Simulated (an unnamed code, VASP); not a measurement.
# Two plane-wave programs on HfB2

Contents of INCAR:

```
  PREC = Accurate
  ENCUT = 500
  EDIFF = 1E-7
  ISMEAR = 0
  SIGMA = 0.1
  LREAL = False
  LASPH = True
  NELM = 120
  ALGO = Normal
  ISIF = 3
  LWAVE = False
  LCHARG = False
  GGA = CA
  IBRION = 2
  NSW = 100
  EDIFFG = -0.002
  GGA_COMPAT = False
  NELMIN = 4
```

KPOINTS

```
regular mesh
0
Gamma
  15 15 10
```

POSCAR

```
HfB2
1.0
    3.1053837976      0.0000000000      0.0000000000
   -1.5526918988      2.6893412573      0.0000000000
    0.0000000000      0.0000000000      3.4179528884
Hf B
1 2
Direct
    0.0000000000      0.0000000000      0.0000000000
    0.3333333333      0.6666666667      0.5000000000
    0.6666666667      0.3333333333      0.5000000000
```

Input for the unnamed code:

```yaml
crystal:
  lattice:
    - [3.1053837976, 0.0, 0.0]
    - [-1.5526918988, 2.6893412573, 0.0]
    - [0.0, 0.0, 3.4179528884]
  atoms:
    - { symbol: Hf, position: [0.0, 0.0, 0.0] }
    - { symbol: B, position: [0.3333333333, 0.6666666667, 0.5] }
    - { symbol: B, position: [0.6666666667, 0.3333333333, 0.5] }
basis:
  ecutwfc: 600.0
kpoints:
  mp_grid: { grid: [15, 15, 10] }
hamiltonian:
  xc: lda
  pseudopotentials: { kind: paw, paw: { folder: soft_1 } }
scf:
  occupations: { method: gaussian, width: 0.1 }
output:
  forces: true
  stress: true
  eigenvalues: true
  write_density: true
  write_potential: true
  elf: true
  volumetric_format: npy
relax:
  adjacent_minimum: "off"
  f_tol: 0.002
  max_steps: 80
  cell: { stress_tol: 0.02 }
```

Alike in both runs: task relaxation of cell and atoms; functional LDA; k mesh 15 × 15 × 10; occupations gaussian, width 0.1 eV; no spin polarisation.

|  | VASP | unnamed code |
| --- | --- | --- |
| version | VASP 6.6.1 | unnamed code |
| potentials or method | VASP PAW LDA potentials, release 64 (Hf_pv, B), cutoff 500 eV | scalar-relativistic, plane waves, PAW |
| valence electrons in the cell | 16 | 32 |

VASP gave:

| Quantity | Value |
| --- | --- |
| gap on the k mesh at the Fermi level, each at its own relaxed structure (eV) | none |
| relaxed volume (Å³/atom) | 9.54 |
| relaxed cell length with the largest relative difference (Å) | 3.427 |

Which values does the unnamed code return?

gap on the k mesh at the Fermi level, each at its own relaxed structure (eV): none; relaxed volume (Å³/atom): 9.51; relaxed cell length with the largest relative difference (Å): 3.420.

LDA's correlation is that of Perdew and Zunger in VASP and of Perdew and Wang (1992) in the unnamed code. A gap of «none» marks a metal or a gap that the smearing closes. VASP's potentials hold 16 valence electrons a cell and the unnamed code's 32, so a difference there can come from the potentials and not from the codes.

Neither program's run includes spin-orbit coupling.

How long it took:

|  | unnamed code | VASP |
| --- | --- | --- |
| wall time | 11 s | not given |
| run on | 4 threads | 1 core |
| processor | Intel Xeon Platinum 8488C (Sapphire Rapids) | Intel Xeon 8259CL |
| launch command | `dft run input.yaml --threads 4 --pin off --max-ram 10240MiB --backend cpu --events-out ev --progress --plain --runs-dir out` | `mpirun -np 1 vasp_std > vasp.out` |

Each time is that of a single run on a shared host, so it is rough. The unnamed code's time covers its whole relaxation, of 5 steps. The unnamed code was a development build. These times show the scale of the cost.
